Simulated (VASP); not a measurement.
# SrTiO3 (Pm-3m) in VASP: single point with PBEsol

Aim: the single point of SrTiO3 with PBEsol.

Everything below comes from runs of VASP 6.6.1. Logs are shortened: lines on timing, memory, paths and dates and some standing lists are left out, and cuts for length are marked.

## 1. The cell of the first run

It takes space group Pm-3m (No. 221, cubic). Conventional cell: a = 3.891 Å, b = 3.891 Å, c = 3.891 Å, α = 90.00°, β = 90.00°, γ = 90.00°. Within 3.6 Å of Sr (site symmetry m-3m) lie 12 O at 2.75 Å and 8 Ti at 3.37 Å. Within 2.6 Å of O (site symmetry 4/mmm) lie 2 Ti at 1.95 Å. Within 2.6 Å of Ti (site symmetry m-3m) lie 6 O at 1.95 Å.

## 2. Single point, PBEsol, non-collinear spin, zero start, spin-orbit coupling

Input file INCAR:

```
ALGO = Normal
EDIFF = 1E-6
ENCUT = 600
GGA = PS
GGA_COMPAT = F
ISIF = 2
ISMEAR = 0
LASPH = T
LCHARG = F
LMAXMIX = 4
LORBIT = 11
LORBMOM = T
LREAL = F
LSORBIT = T
LWAVE = F
MAGMOM = 0 0 0 0 0 0 0 0 0 0 0 0 0 0 0
NBANDS = 55
NELM = 200
PREC = Accurate
SIGMA = 0.02
```

Input file KPOINTS:

```
k-points
0
Gamma
  6 6 6
```

Input file POSCAR:

```
SrTiO3
1.0
    3.8914158867      0.0000000000      0.0000000000
    0.0000000000      3.8914158867      0.0000000000
    0.0000000000      0.0000000000      3.8914158867
Sr O Ti
1 3 1
Direct
    0.0000000000      0.0000000000      0.0000000000
    0.5000000000      0.5000000000      0.0000000000
    0.0000000000      0.5000000000      0.5000000000
    0.5000000000      0.0000000000      0.5000000000
    0.5000000000      0.5000000000      0.5000000000
```

Potentials or basis: VASP PAW PBE potentials, release 64 (Sr_sv, O, Ti_sv).

Started as:

```console
> cat potpaw_PBE.64/Sr_sv/POTCAR potpaw_PBE.64/O/POTCAR potpaw_PBE.64/Ti_sv/POTCAR > POTCAR
> mpirun -np 1 vasp_ncl > vasp.out
```

OUTCAR:

```text
EDIFF = 1E-6
   ENCUT = 600
   GGA = PS
   ISIF = 2
   ISMEAR = 0
   LASPH = T
   LORBIT = 11
   LREAL = F
   LSORBIT = T
   NELM = 200
   PREC = Accurate

 ion  position               nearest neighbor table
   1  0.000  0.000  0.000-   2 2.75   3 2.75   4 2.75   3 2.75   4 2.75   2 2.75   3 2.75   3 2.75
                             2 2.75   4 2.75   4 2.75   2 2.75   5 3.37   5 3.37   5 3.37   5 3.37
   2  0.500  0.500  0.000-   5 1.95   5 1.95   1 2.75   1 2.75   1 2.75   1 2.75
   3  0.000  0.500  0.500-   5 1.95   5 1.95   1 2.75   1 2.75   1 2.75   1 2.75
   4  0.500  0.000  0.500-   5 1.95   5 1.95   1 2.75   1 2.75   1 2.75   1 2.75
   5  0.500  0.500  0.500-   2 1.95   3 1.95   4 1.95   2 1.95   4 1.95   3 1.95   1 3.37   1 3.37
                             1 3.37   1 3.37   1 3.37   1 3.37   1 3.37   1 3.37

  LATTYP: Found a simple cubic cell.
 ALAT       =     3.8914158867

  Lattice vectors:

 A1 = (   3.8914158867,   0.0000000000,   0.0000000000)
 A2 = (   0.0000000000,   3.8914158867,   0.0000000000)
 A3 = (   0.0000000000,   0.0000000000,   3.8914158867)

Analysis of symmetry for initial positions (statically):
=====================================================================
 Subroutine PRICEL returns:
 Original cell was already a primitive cell.

 Routine SETGRP: Setting up the symmetry group for a
 simple cubic supercell.

 Subroutine GETGRP returns: Found 48 space group operations
 (whereof 48 operations were pure point group operations)
 out of a pool of 48 trial point group operations.

The static configuration has the point symmetry O_h .

Analysis of symmetry for dynamics (positions and initial velocities):
=====================================================================
 Subroutine PRICEL returns:
 Original cell was already a primitive cell.

 Routine SETGRP: Setting up the symmetry group for a
 simple cubic supercell.

 Subroutine GETGRP returns: Found 48 space group operations
 (whereof 48 operations were pure point group operations)
 out of a pool of 48 trial point group operations.

The dynamic configuration has the point symmetry O_h .

Analysis of structural, dynamic, and magnetic symmetry:
=====================================================================
 Subroutine PRICEL returns:
 Original cell was already a primitive cell.

 Routine SETGRP: Setting up the symmetry group for a
 simple cubic supercell.

 Subroutine GETGRP returns: Found 48 space group operations
 (whereof 48 operations were pure point group operations)
 out of a pool of 48 trial point group operations.

The overall configuration has the point symmetry O_h .

 Subroutine INISYM returns: Found 48 space group operations
 (whereof 48 operations are pure point group operations),
 and found     1 'primitive' translations

----------------------------------------------------------------------------------------

                                     Primitive cell

  volume of cell :      58.9282

  direct lattice vectors                    reciprocal lattice vectors
     3.891415887  0.000000000  0.000000000     0.256975874  0.000000000  0.000000000
     0.000000000  3.891415887  0.000000000     0.000000000  0.256975874  0.000000000
     0.000000000  0.000000000  3.891415887     0.000000000  0.000000000  0.256975874

  length of vectors
     3.891415887  3.891415887  3.891415887     0.256975874  0.256975874  0.256975874

  position of ions in fractional coordinates (direct lattice)
     0.000000000  0.000000000  0.000000000
     0.500000000  0.500000000  0.000000000
     0.000000000  0.500000000  0.500000000
     0.500000000  0.000000000  0.500000000
     0.500000000  0.500000000  0.500000000

  ion indices of the primitive-cell ions
[... 123 lines left out ...]
  free energy    TOTEN  =       -42.11371644 eV

  energy without entropy =      -42.11371644  energy(sigma->0) =      -42.11371644

 E-fermi :   4.2763     XC(G=0): -11.5955

 val. band max:        4.1165228067   @ k =   0.5000   0.5000   0.5000
 cond. band min:       5.9197906872   @ k =   0.0000   0.0000   0.0000
 fundamental gap:      1.8032678805
 Fermi energy:         4.2762521883

 k-point     1 :       0.0000    0.0000    0.0000
  band No.  band energies     occupation
      1     -52.0487      1.00000
      2     -52.0487      1.00000
      3     -28.8478      1.00000
      4     -28.8478      1.00000
      5     -28.4981      1.00000
      6     -28.4981      1.00000
[... 1089 lines left out ...]
     51      11.0351      0.00000
     52      11.0351      0.00000
 [bands above 52 left out]

------------------------ aborting loop because EDIFF is reached ----------------------------------------

  FORCE on cell =-STRESS in cart. coord.  units (eV):
  Direction    XX          YY          ZZ          XY          YZ          ZX
  --------------------------------------------------------------------------------------
  -------------------------------------------------------------------------------------
  Total        0.1760334      0.1760334      0.1760334      0.0000000      0.0000000     -0.0000000
  in kB        4.7861118      4.7861118      4.7861118      0.0000000      0.0000000     -0.0000000
  external PRESSURE =       4.7861118 kB  Pullay stress =       0.0000000 kB

 VOLUME and BASIS-vectors are now :
 -----------------------------------------------------------------------------
  energy-cutoff  :      600.00
  volume of cell :       58.93
      direct lattice vectors                 reciprocal lattice vectors
     3.891415887  0.000000000  0.000000000     0.256975874  0.000000000  0.000000000
     0.000000000  3.891415887  0.000000000     0.000000000  0.256975874  0.000000000
     0.000000000  0.000000000  3.891415887     0.000000000  0.000000000  0.256975874

 POSITION                                       TOTAL-FORCE (eV/Angst)
 -----------------------------------------------------------------------------------
      0.00000      0.00000      0.00000         0.000000      0.000000      0.000000
      1.94571      1.94571      0.00000         0.000000      0.000000      0.000000
      0.00000      1.94571      1.94571         0.000000      0.000000      0.000000
      1.94571      0.00000      1.94571         0.000000      0.000000      0.000000
      1.94571      1.94571      1.94571         0.000000      0.000000      0.000000
 -----------------------------------------------------------------------------------
    total drift:                                0.000000     -0.000000     -0.000000

  FREE ENERGIE OF THE ION-ELECTRON SYSTEM (eV)
  ---------------------------------------------------
  free  energy   TOTEN  =       -42.1137164350 eV

  energy  without entropy=      -42.1137164350  energy(sigma->0) =      -42.11371644

 orbital moment (x)

 # of ion     p       d       tot
 ----------------------------------------
  1        -0.000  -0.000  -0.000
  2        -0.000   0.000  -0.000
  3         0.000   0.000   0.000
  4         0.000   0.000   0.000
  5         0.000   0.000   0.000
 ----------------------------------------
           -0.000   0.000   0.000

 orbital moment (y)

 # of ion     p       d       tot
 ----------------------------------------
  1        -0.000  -0.000  -0.000
  2         0.000   0.000   0.000
  3        -0.000   0.000  -0.000
  4         0.000   0.000   0.000
  5        -0.000  -0.000  -0.000
 ----------------------------------------
           -0.000  -0.000  -0.000

 orbital moment (z)

 # of ion     p       d       tot
 ----------------------------------------
  1         0.000   0.000   0.000
  2         0.000   0.000   0.000
  3         0.000   0.000   0.000
  4         0.000   0.000   0.000
  5         0.000   0.000   0.000
 ----------------------------------------
            0.000   0.000   0.000

 Spin-Orbit-Coupling matrix elements

 Ion:    1  E_soc:     -0.1759502
 l=   1
     0.0000000    -0.0293053    -0.0293053
    -0.0293053     0.0000000    -0.0293053
    -0.0293053    -0.0293053     0.0000000
 l=   2
     0.0000000    -0.0000045     0.0000000    -0.0000045    -0.0000153
    -0.0000045     0.0000000    -0.0000114    -0.0000045    -0.0000038
     0.0000000    -0.0000114     0.0000000    -0.0000114     0.0000000
    -0.0000045    -0.0000045    -0.0000114     0.0000000    -0.0000038
    -0.0000153    -0.0000038     0.0000000    -0.0000038     0.0000000
 l=   3
     0.0000000     0.0000000     0.0000000     0.0000000     0.0000000     0.0000000     0.0000000
     0.0000000     0.0000000     0.0000000     0.0000000     0.0000000     0.0000000     0.0000000
     0.0000000     0.0000000     0.0000000     0.0000000     0.0000000     0.0000000     0.0000000
     0.0000000     0.0000000     0.0000000     0.0000000     0.0000000     0.0000000     0.0000000
[... 69 lines left out ...]
 l=   2
     0.0000000    -0.0000071     0.0000000    -0.0000071    -0.0000434
    -0.0000071     0.0000000    -0.0000325    -0.0000071    -0.0000108
     0.0000000    -0.0000325     0.0000000    -0.0000325     0.0000000
    -0.0000071    -0.0000071    -0.0000325     0.0000000    -0.0000108
    -0.0000434    -0.0000108     0.0000000    -0.0000108     0.0000000
 l=   3
     0.0000000     0.0000000     0.0000000     0.0000000     0.0000000     0.0000000     0.0000000
     0.0000000     0.0000000     0.0000000     0.0000000     0.0000000     0.0000000     0.0000000
     0.0000000     0.0000000     0.0000000     0.0000000     0.0000000     0.0000000     0.0000000
     0.0000000     0.0000000     0.0000000     0.0000000     0.0000000     0.0000000     0.0000000
     0.0000000     0.0000000     0.0000000     0.0000000     0.0000000     0.0000000     0.0000000
     0.0000000     0.0000000     0.0000000     0.0000000     0.0000000     0.0000000     0.0000000
     0.0000000     0.0000000     0.0000000     0.0000000     0.0000000     0.0000000     0.0000000

 total charge

# of ion       s       p       d       tot
------------------------------------------
    1        1.998   5.783   0.209   7.990
    2        1.556   3.479   0.000   5.035
    3        1.556   3.479   0.000   5.035
    4        1.556   3.479   0.000   5.035
    5        2.237   6.335   1.786  10.358
--------------------------------------------------
tot          8.904  22.554   1.995  33.453

 magnetization (x)

# of ion       s       p       d       tot
------------------------------------------
    1        0.000   0.000  -0.000  -0.000
    2       -0.000   0.000   0.000   0.000
    3       -0.000   0.000   0.000   0.000
    4        0.000  -0.000   0.000  -0.000
    5        0.000   0.000   0.000   0.000
--------------------------------------------------
tot         -0.000   0.000  -0.000   0.000

 magnetization (y)

# of ion       s       p       d       tot
------------------------------------------
    1       -0.000  -0.000  -0.000  -0.000
    2        0.000  -0.000   0.000  -0.000
    3        0.000   0.000   0.000   0.000
    4        0.000   0.000   0.000   0.000
    5       -0.000  -0.000  -0.000  -0.000
--------------------------------------------------
tot         -0.000   0.000  -0.000  -0.000

 magnetization (z)

# of ion       s       p       d       tot
------------------------------------------
    1        0.000   0.000   0.000   0.000
    2       -0.000   0.000   0.000   0.000
    3       -0.000  -0.000   0.000  -0.000
    4        0.000   0.000   0.000   0.000
    5        0.000   0.000   0.000   0.000
--------------------------------------------------
tot         -0.000   0.000   0.000   0.000
```

Wall time 4.6 min (1 thread of Oxide Virtual Turin-like, shared host); peak memory 0.35 GiB.

Results:

```
Free energy                                           : -42.1137 eV
Pressure                                              : 0.5 GPa
Net moment                                            : 0.00 μB per cell
Valence electrons inside the program's atomic spheres : Sr 7.99; O 5.04; Ti 10.36
```

Moments on the atoms (μB; x, y, z):
```
Sr  0.00 0.00 0.00
O   0.00 0.00 0.00
O   0.00 0.00 0.00
O   0.00 0.00 0.00
Ti  0.00 0.00 0.00
```

Caveat: the PAW data sets were made with another functional, which shifts forces and pressure a little.
